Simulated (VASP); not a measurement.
**CoSi: single point with PBEsol**

The system is CoSi.

```
Co Si
1.0
     4.47184    0.00000    0.00000
     0.00000    4.47184    0.00000
     0.00000    0.00000    4.47184
Co Si
4 4
Direct
  0.14300 0.14300 0.14300
  0.35700 0.85700 0.64300
  0.64300 0.35700 0.85700
  0.85700 0.64300 0.35700
  0.84244 0.84244 0.84244
  0.65756 0.15756 0.34244
  0.34244 0.65756 0.15756
  0.15756 0.34244 0.65756
```

* Program: VASP 6.6.1
* Task: single point
* Functional: PBEsol
* Potentials or basis: VASP PAW PBE potentials, release 64 (Co, Si)
* Cutoff: 520 eV
* k mesh: 8 × 8 × 8
* Occupations: gaussian, width 0.1 eV
* Spin: no spin polarisation
* Dipole correction: no
* Further INCAR settings: ALGO = Normal; EDIFF = 1e-06; NBANDS = 36

```
Pressure               : -12.0 GPa
Largest force          : 0.014 eV/Å
Band gap on the k mesh : zero (bands 26 and 27 overlap by 0.21 eV)
```

Forces in eV/Å, atoms in the order of the input:
```
Co   0.008  0.008  0.008
Co  -0.008 -0.008  0.008
Co   0.008 -0.008 -0.008
Co  -0.008  0.008 -0.008
Si  -0.003 -0.003 -0.003
Si   0.003  0.003 -0.003
Si  -0.003  0.003  0.003
Si   0.003 -0.003  0.003
```

Levels at points of the mesh, in eV from the Fermi level:
```csv
k point,band 24,band 25,band 26,band 27,band 28,band 29
"(0.00, 0.00, 0.00)",-0.76,-0.02,-0.02,-0.02,2.37,2.37
"(0.50, 0.00, 0.00)",-0.65,-0.48,-0.48,0.96,0.96,1.39
"(0.50, 0.50, 0.00)",-0.98,-0.05,-0.05,0.54,0.54,1.89
"(0.50, 0.50, 0.50)",-1.19,-0.23,-0.23,-0.23,-0.23,5.20
```

Wall time 92 s on 1 thread of Intel(R) Xeon(R) Platinum 8488C (Sapphire Rapids) (shared host), peak memory 0.26 GiB.

Caveat: the cell stands under tension; the PAW data sets were made with another functional, which shifts forces and pressure a little; the run has no spin polarisation. Spin polarisation is off, so any magnetic state and its effect on volume and gap are missing.
